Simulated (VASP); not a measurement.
Set up this calculation in VASP 6.6.1, as the native input.

* Task: single point
* Functional: PBE
* Potentials or basis: VASP PAW PBE potentials, release 64 (Mg, Cd, O)
* Cutoff: 600 eV
* k mesh: 3 × 3 × 3
* Occupations: gaussian, width 0.15 eV
* Spin: no spin polarisation
* Dipole correction: no
* Further INCAR settings: ALGO = Normal; EDIFF = 1e-06; NBANDS = 31

The structure of MgCd2O3 lies in POSCAR:

```
MgCd2O3
1.0
    4.9377941936     -0.0000000030      0.0000000000
   -2.4688970942      4.2762552118      0.0000000000
    0.0000000000      0.0000000000      4.0300851763
Mg Cd O
1 2 3
Direct
    0.0000000000      0.0000000000      0.5000000000
    0.3333333333      0.6666666667      0.0000000000
    0.6666666667      0.3333333333      0.0000000000
    0.3333333333      0.6666666667      0.5000000000
    0.6666666667      0.3333333333      0.5000000000
    0.0000000000      0.0000000000      0.0000000000
```

The cell was generated, and may not be a known phase.

These files were run (other wordings do the same):

INCAR

```
ALGO     = Normal         # electronic algorithm
EDIFF    = 1E-6           # SCF threshold, eV
ENCUT    = 600            # plane-wave cutoff, eV
GGA      = PE             # functional
GGA_COMPAT= F            
ISIF     = 2              # what is computed and relaxed
ISMEAR   = 0              # smearing method
LASPH    = T              # aspherical terms in the spheres
LCHARG   = F              # write CHGCAR
LREAL    = F              # projectors in reciprocal space
LWAVE    = F              # write WAVECAR
NBANDS   = 31             # bands
NELM     = 120            # most SCF steps
PREC     = Accurate       # precision mode
SIGMA    = 0.15           # smearing width, eV
```

KPOINTS

```
k-points
0
Gamma
  3 3 3
```

Potentials or basis: VASP PAW PBE potentials, release 64 (Mg, Cd, O).

Run with:

```bash
$ cat potpaw_PBE.64/Mg/POTCAR potpaw_PBE.64/Cd/POTCAR potpaw_PBE.64/O/POTCAR > POTCAR
$ mpirun -np 1 vasp_std > vasp.out
```

It gave:

The pressure is 1.0 GPa and the band gap on the k mesh is zero (bands 22 and 23 overlap by 0.58 eV).

Caveat: the k points lie up to 0.52 Å⁻¹ apart, too coarse for converged energies and pressures of a metal; semilocal functionals underestimate gaps, and a narrow one can read as zero.

Wall time 23 s on 1 thread of Intel(R) Xeon(R) Processor (Emerald Rapids) (shared host), peak memory 0.22 GiB.
